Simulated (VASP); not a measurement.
# Cu3ReSe4 (P-43m) in VASP: single point with PBE

Aim: the single point of Cu3ReSe4 with PBE.

Program: VASP 6.6.1. These are calculated values, not measurements. Logs are shortened: lines on timing, memory, paths and dates and some standing lists are left out, and cuts for length are marked.

## Step 1: The cell of the first run

It takes space group P-43m (No. 215, cubic). Conventional cell: a = 5.525 Å, b = 5.525 Å, c = 5.525 Å, α = 90.00°, β = 90.00°, γ = 90.00°. Within 3.2 Å of Cu (site symmetry -42m) lie 4 Se at 2.43 Å and 2 Re at 2.76 Å. Re (site symmetry -43m) has 4 Se at 2.50 Å and 6 Cu at 2.76 Å within 3.3 Å. Within 3.2 Å of Se (site symmetry 3m) lie 3 Cu at 2.43 Å and 1 Re at 2.50 Å.

## Step 2: Single point, PBE

Contents of INCAR:

```
ALGO = Normal ; EDIFF = 1E-6
ENCUT = 600 ; GGA = PE
GGA_COMPAT = False ; ISIF = 2
ISMEAR = -1 ; LASPH = True
LCHARG = True ; LELF = True
LREAL = False ; LVHAR = True
LWAVE = False ; NBANDS = 42
NELECT = 65.0 ; NELM = 120
PREC = Accurate ; SIGMA = 0.1
```

Contents of KPOINTS:

```
k-points
0
Gamma
  3 3 3
```

Contents of POSCAR:

```
Cu3ReSe4
1.0
    5.5249346896      0.0000000000      0.0000000000
    0.0000000000      5.5249346896      0.0000000000
    0.0000000000      0.0000000000      5.5249346896
Cu Re Se
3 1 4
Direct
    0.0000000000      0.5000000000      0.5000000000
    0.5000000000      0.0000000000      0.5000000000
    0.5000000000      0.5000000000      0.0000000000
    0.5000000000      0.5000000000      0.5000000000
    0.2391262015      0.2391262015      0.2391262015
    0.2391262015      0.7608737985      0.7608737985
    0.7608737985      0.7608737985      0.2391262015
    0.7608737985      0.2391262015      0.7608737985
```

Potentials or basis: VASP PAW PBE potentials, release 64 (Cu, Re, Se).

Started as:

```sh
$ cat potpaw_PBE.64/Cu/POTCAR potpaw_PBE.64/Re/POTCAR potpaw_PBE.64/Se/POTCAR > POTCAR
$ mpirun -np 1 vasp_std > vasp.out
```

OUTCAR:

```text
EDIFF = 1E-6
   ENCUT = 600
   GGA = PE
   ISIF = 2
   ISMEAR = -1
   LASPH = True
   LREAL = False
   NELECT = 65.0
   NELM = 120
   PREC = Accurate

 ion  position               nearest neighbor table
   1  0.000  0.500  0.500-   5 2.43   6 2.43   7 2.43   8 2.43   4 2.76   4 2.76
   2  0.500  0.000  0.500-   5 2.43   6 2.43   7 2.43   8 2.43   4 2.76   4 2.76
   3  0.500  0.500  0.000-   5 2.43   6 2.43   7 2.43   8 2.43   4 2.76   4 2.76
   4  0.500  0.500  0.500-   5 2.50   6 2.50   7 2.50   8 2.50   2 2.76   3 2.76   1 2.76   3 2.76
                             2 2.76   1 2.76
   5  0.239  0.239  0.239-   1 2.43   2 2.43   3 2.43   4 2.50
   6  0.239  0.761  0.761-   1 2.43   2 2.43   3 2.43   4 2.50
   7  0.761  0.761  0.239-   1 2.43   2 2.43   3 2.43   4 2.50
   8  0.761  0.239  0.761-   1 2.43   2 2.43   3 2.43   4 2.50

  LATTYP: Found a simple cubic cell.
 ALAT       =     5.5249346896

  Lattice vectors:

 A1 = (   5.5249346896,   0.0000000000,   0.0000000000)
 A2 = (   0.0000000000,   5.5249346896,   0.0000000000)
 A3 = (   0.0000000000,   0.0000000000,   5.5249346896)

Analysis of symmetry for initial positions (statically):
=====================================================================
 Subroutine PRICEL returns:
 Original cell was already a primitive cell.

 Routine SETGRP: Setting up the symmetry group for a
 simple cubic supercell.

 Subroutine GETGRP returns: Found 24 space group operations
 (whereof 24 operations were pure point group operations)
 out of a pool of 48 trial point group operations.

The static configuration has the point symmetry T_d .

Analysis of symmetry for dynamics (positions and initial velocities):
=====================================================================
 Subroutine PRICEL returns:
 Original cell was already a primitive cell.

 Routine SETGRP: Setting up the symmetry group for a
 simple cubic supercell.

 Subroutine GETGRP returns: Found 24 space group operations
 (whereof 24 operations were pure point group operations)
 out of a pool of 48 trial point group operations.

The dynamic configuration has the point symmetry T_d .

 Subroutine INISYM returns: Found 24 space group operations
 (whereof 24 operations are pure point group operations),
 and found     1 'primitive' translations

----------------------------------------------------------------------------------------

                                     Primitive cell

  volume of cell :     168.6481

  direct lattice vectors                    reciprocal lattice vectors
     5.524934690  0.000000000  0.000000000     0.180997615  0.000000000  0.000000000
     0.000000000  5.524934690  0.000000000     0.000000000  0.180997615  0.000000000
     0.000000000  0.000000000  5.524934690     0.000000000  0.000000000  0.180997615

  length of vectors
     5.524934690  5.524934690  5.524934690     0.180997615  0.180997615  0.180997615

  position of ions in fractional coordinates (direct lattice)
     0.000000000  0.500000000  0.500000000
     0.500000000  0.000000000  0.500000000
     0.500000000  0.500000000  0.000000000
     0.500000000  0.500000000  0.500000000
     0.239126201  0.239126201  0.239126201
     0.239126201  0.760873799  0.760873799
     0.760873799  0.760873799  0.239126201
     0.760873799  0.239126201  0.760873799

  ion indices of the primitive-cell ions
   primitive index   ion index
                 1           1
                 2           2
                 3           3
                 4           4
                 5           5
                 6           6
                 7           7
                 8           8

----------------------------------------------------------------------------------------

 KPOINTS: k-points

Automatic generation of k-mesh.
 Grid dimensions read from file:
 generate k-points for:    3    3    3

 Generating k-lattice:

  Cartesian coordinates                     Fractional coordinates (reciprocal lattice)
     0.060332538  0.000000000  0.000000000     0.333333333  0.000000000  0.000000000
     0.000000000  0.060332538  0.000000000     0.000000000  0.333333333  0.000000000
     0.000000000  0.000000000  0.060332538     0.000000000  0.000000000  0.333333333

  Length of vectors
     0.060332538  0.060332538  0.060332538

  Shift w.r.t. Gamma in fractional coordinates (k-lattice)
     0.000000000  0.000000000  0.000000000

 Subroutine IBZKPT returns following result:
 ===========================================

 Found      4 irreducible k-points:

 Following reciprocal coordinates:
            Coordinates               Weight
  0.000000  0.000000  0.000000      1.000000
  0.333333  0.000000  0.000000      6.000000
  0.333333  0.333333  0.000000     12.000000
  0.333333  0.333333  0.333333      8.000000
   k-points           NKPTS =      4   k-points in BZ     NKDIM =      4   number of bands    NBANDS=     42
   number of dos      NEDOS =    301   number of ions     NIONS =      8
   total plane-waves  NPLWV = 110592
   dimension x,y,z NGX =    48 NGY =   48 NGZ =   48
   dimension x,y,z NGXF=    96 NGYF=   96 NGZF=   96
   ions per type =               3   1   4
   NGX,Y,Z   is equivalent  to a cutoff of  14.44, 14.44, 14.44 a.u.
   NGXF,Y,Z  is equivalent  to a cutoff of  28.89, 28.89, 28.89 a.u.
 SYSTEM =  unknown system
   PREC   = accura    normal or accurate (medium, high low for compatibility)
   ISTART =      0    job   : 0-new  1-cont  2-samecut
   ICHARG =      2    charge: 1-file 2-atom 10-const
   ISPIN  =      1    spin polarized calculation?
   LNONCOLLINEAR =      F non collinear calculations
   LSORBIT =      F    spin-orbit coupling
   LASPH  =      T    aspherical Exc in radial PAW
   ENCUT  =  600.0 eV  44.10 Ry    6.64 a.u.  11.03 11.03 11.03*2*pi/ulx,y,z
   NELM   =    120;   NELMIN=  2; NELMDL= -5     # of ELM steps
   EDIFF  = 0.1E-05   stopping-criterion for ELM
   LREAL  =      F    real-space projection
   EDIFFG = 0.1E-04   stopping-criterion for IOM
   NSW    =      0    number of steps for IOM
   IBRION =     -1    ionic relax: 0-MD 1-quasi-New 2-CG
   NFREE  =      0    steps in history (QN), initial steepest desc. (CG)
   ISIF   =      2    stress and relaxation
   ISYM   =      2    0-nonsym 1-usesym 2-fastsym
   POTIM  = 0.5000    time-step for ionic-motion
   TEBEG  =    0.0;   TEEND  =   0.0 temperature during run
   PSTRESS=    0.0 pullay stress
   NELECT =      65.0000    total number of electrons
   NUPDOWN=      -1.0000    fix difference up-down
   EMIN   =  10.00;   EMAX   =-10.00  energy-range for DOS
   EFERMI =   0.00;   METHOD = LEGACY
   ISMEAR =    -1;   SIGMA  =   0.10  broadening in eV -4-tet -1-fermi 0-gaus
   EFERMI_NEDOS =   21; number of points for ismear=-14 and -15
   IALGO  =     38    algorithm
   IMIX   =      4    mixing-type and parameters
     AMIX     =   0.40;   BMIX     =  1.00
     AMIX_MAG =   1.60;   BMIX_MAG =  1.00
  volume/ion in A,a.u.               =      21.08       142.26
  Fermi-wavevector in a.u.,A,eV,Ry     =   1.191385  2.251391 19.312086  1.419398
  Thomas-Fermi vector in A             =   2.327448
   LORBIT       =      0    0 simple, 1 ext, 2 COOP (PROOUT), +10 PAW based schemes
   GGA     = PE    functional components
   LHFCALC =     F    Hartree Fock is set to
   AEXX    =    0.0000 exact exchange contribution
   IVDW    =     0    specifies the selected vdW correction
   LEPSILON=     F    determine dielectric tensor
   LRPA    =     F    only Hartree local field effects (RPA)
 non-spin polarized calculation
  energy-cutoff  :      600.00
  volume of cell :      168.65
 maximum number of plane-waves:      5644
 NGX is ok and might be reduce to    48

 number of electron      65.0000049 magnetization

 Free energy of the ion-electron system (eV)
  ---------------------------------------------------
  ext. energy  EPLUGINS =         0.00000000
  ---------------------------------------------------
  free energy    TOTEN  =       -33.56851266 eV

  energy without entropy =      -33.24416736  energy(sigma->0) =      -33.40634001

 E-fermi :   4.7908     XC(G=0):  -9.9964

 val. band max:        4.7145126258   @ k =   0.3333   0.3333   0.0000
 cond. band min:       4.8757971697   @ k =   0.3333   0.3333   0.3333
 fundamental gap:      0.1612845439
 Fermi energy:         4.7908259089

 k-point     1 :       0.0000    0.0000    0.0000
  band No.  band energies     occupation
      1     -10.3639      2.00000
      2      -9.1610      2.00000
      3      -9.1610      2.00000
      4      -9.1610      2.00000
      5      -2.1717      2.00000
      6      -2.1717      2.00000
[... 34 lines left out ...]
     41       8.7733      0.00000
     42       8.7734      0.00000

 k-point     2 :       0.3333    0.0000    0.0000
  band No.  band energies     occupation
      1     -10.1086      2.00000
      2      -9.4862      2.00000
      3      -9.1582      2.00000
      4      -9.1582      2.00000
      5      -1.8906      2.00000
      6      -1.7591      2.00000
[... 34 lines left out ...]
     41       9.5064      0.00000
     42       9.5595      0.00000

 k-point     3 :       0.3333    0.3333    0.0000
  band No.  band energies     occupation
      1      -9.8940      2.00000
      2      -9.4096      2.00000
      3      -9.3919      2.00000
      4      -9.2330      2.00000
      5      -1.7596      2.00000
      6      -1.5656      2.00000
[... 34 lines left out ...]
     41       9.7913      0.00000
     42       9.8817      0.00000

 k-point     4 :       0.3333    0.3333    0.3333
  band No.  band energies     occupation
      1      -9.7310      2.00000
      2      -9.3971      2.00000
      3      -9.3809      2.00000
      4      -9.3809      2.00000
      5      -1.7691      2.00000
      6      -1.6887      2.00000
[... 34 lines left out ...]
     41      10.3078      0.00000
     42      10.3263      0.00000

------------------------ aborting loop because EDIFF is reached ----------------------------------------

  FORCE on cell =-STRESS in cart. coord.  units (eV):
  Direction    XX          YY          ZZ          XY          YZ          ZX
  --------------------------------------------------------------------------------------
  -------------------------------------------------------------------------------------
  Total        9.8061457      9.8061457      9.8061457     -0.0000000      0.0000000     -0.0000000
  in kB       93.1595708     93.1595708     93.1595708     -0.0000000      0.0000000     -0.0000000
  external PRESSURE =      93.1595708 kB  Pullay stress =       0.0000000 kB

 VOLUME and BASIS-vectors are now :
 -----------------------------------------------------------------------------
  energy-cutoff  :      600.00
  volume of cell :      168.65
      direct lattice vectors                 reciprocal lattice vectors
     5.524934690  0.000000000  0.000000000     0.180997615  0.000000000  0.000000000
     0.000000000  5.524934690  0.000000000     0.000000000  0.180997615  0.000000000
     0.000000000  0.000000000  5.524934690     0.000000000  0.000000000  0.180997615

 POSITION                                       TOTAL-FORCE (eV/Angst)
 -----------------------------------------------------------------------------------
      0.00000      2.76247      2.76247        -0.000000     -0.000000     -0.000000
      2.76247      0.00000      2.76247        -0.000000     -0.000000     -0.000000
      2.76247      2.76247      0.00000        -0.000000     -0.000000     -0.000000
      2.76247      2.76247      2.76247        -0.000000     -0.000000     -0.000000
      1.32116      1.32116      1.32116        -0.019333     -0.019333     -0.019333
      1.32116      4.20378      4.20378        -0.019333      0.019333      0.019333
      4.20378      4.20378      1.32116         0.019333      0.019333     -0.019333
      4.20378      1.32116      4.20378         0.019333     -0.019333      0.019333
 -----------------------------------------------------------------------------------
    total drift:                                0.000000      0.000000     -0.000000

  FREE ENERGIE OF THE ION-ELECTRON SYSTEM (eV)
  ---------------------------------------------------
  free  energy   TOTEN  =       -33.5685126557 eV

  energy  without entropy=      -33.2441673569  energy(sigma->0) =      -33.40634001
```

It used 86 s of CPU time on 1 thread of Intel Xeon 8481C, on a shared host.

What came out:

- Free energy: -33.5685 eV
- Largest force: 0.033 eV/Å

Forces on the atoms (eV/Å):
```
Cu   0.000  0.000  0.000
Cu   0.000  0.000  0.000
Cu   0.000  0.000  0.000
Re   0.000  0.000  0.000
Se  -0.019 -0.019 -0.019
Se  -0.019  0.019  0.019
Se   0.019  0.019 -0.019
Se   0.019 -0.019  0.019
```

Caveat: the k points lie up to 0.38 Å⁻¹ apart, too coarse for converged energies and pressures of a metal; the cell carries a net charge on a neutralising background, which shifts energy and pressure; the cell is charged against a uniform background, so pressure and absolute levels hang on convention; spin-orbit coupling is left out, which moves the levels of the heavy elements; an odd number of electrons without spin polarisation forces a metal; a magnetic or distorted state may lie lower.
